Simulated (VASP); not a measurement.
LaHfO, 3 atoms in the cell. Symmetry: P4/mmm, No. 123, tetragonal system. Conventional cell: a = 3.720 Å, b = 3.720 Å, c = 4.300 Å, α = 90.00°, β = 90.00°, γ = 90.00°. Within 3.5 Å of La (site symmetry 4/mmm) lie 4 O at 2.63 Å and 8 Hf at 3.40 Å. Within 2.8 Å of Hf (site symmetry 4/mmm) lie 2 O at 2.15 Å. Within 2.8 Å of O (site symmetry 4/mmm) lie 2 Hf at 2.15 Å and 4 La at 2.63 Å. 

| Property | Result |
| --- | --- |
| Program | VASP 6.6.1 |
| Task | relaxation of cell and atoms |
| Functional | PBE |
| Potentials or basis | VASP PAW PBE potentials, release 64 (La, Hf_pv, O) |
| Cutoff | 600 eV |
| k mesh | 10 × 10 × 8 |
| Occupations | gaussian, width 0.1 eV |
| Spin | no spin polarisation |
| Dipole correction | no |
| Further INCAR settings | ALGO = Normal; EDIFF = 1e-06; IBRION = 2; EDIFFG = -0.001; NSW = 80; ISIF = 3 |

Potentials or basis: VASP PAW PBE potentials, release 64 (La, Hf_pv, O).

Launch:

```bash
$ cat potpaw_PBE.64/La/POTCAR potpaw_PBE.64/Hf_pv/POTCAR potpaw_PBE.64/O/POTCAR > POTCAR
$ mpirun -np 1 vasp_std > vasp.out
```

Hardware: 1 thread of Intel(R) Xeon(R) Platinum 8488C (Sapphire Rapids) (shared host).

Question: Estimate the wall time of this run.

Answer: It took 16 min on 1 thread of Intel(R) Xeon(R) Platinum 8488C (Sapphire Rapids) (shared host), peak memory 0.33 GiB. Counts: scf iterations 102, k points 105, ion steps 27.
